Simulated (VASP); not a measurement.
Here is a VASP 6.6.1 calculation.

INCAR

```
SYSTEM = PC
PREC = Accurate
ENCUT = 600
EDIFF = 1E-6
ISMEAR = 0
SIGMA = 0.2
LREAL = .FALSE.
LASPH = .TRUE.
NELM = 120
ALGO = Normal
ISIF = 2
LWAVE = .FALSE.
LCHARG = .FALSE.
GGA = PE
NBANDS = 17
GGA_COMPAT = .FALSE.
```

The input KPOINTS:

```
regular mesh
0
G
  7 6 3
  0 0 0
```

POSCAR

```
PC
1.0
    2.9551294837      0.0000000000      0.0000000000
    0.0000000000      4.0443986971      0.0000000000
    0.0000000000      0.0000000000      5.5690569877
P C
2 2
Direct
    0.0000000000      0.5000000000      0.3728015513
    0.5000000000      0.0000000000      0.6271984487
    0.0000000000      0.0000000000      0.4321644688
    0.5000000000      0.5000000000      0.5678355312
```

Potentials or basis: VASP PAW PBE potentials, release 64 (P, C).

Launch:

```sh
$ cat potpaw_PBE.64/P/POTCAR potpaw_PBE.64/C/POTCAR > POTCAR
$ mpirun -np 1 vasp_std > vasp.out
```

Task: Predict the band gap on the k mesh.

Result: Zero (bands 9 and 10 overlap by 1.69 eV).

Task: Estimate the pressure.

Result: -0.1 GPa.

Task: Estimate the largest force.

Result: 0.021 eV/Å.

Stress tensor (GPa, compression positive):
```
-0.15  0.00  0.00
 0.00  0.35  0.00
 0.00  0.00 -0.43
```

Caveat: the k points lie up to 0.38 Å⁻¹ apart, too coarse for converged energies and pressures of a metal; this functional lacks dispersion, which binds layers or chains, so the pressure and a relaxed spacing across them are unreliable.

Cost: the PBE single point behind this (4 atoms in its input) took 40 s (wall time) on one MPI rank of Intel Xeon 8481C. The host was shared, so the time is rough.
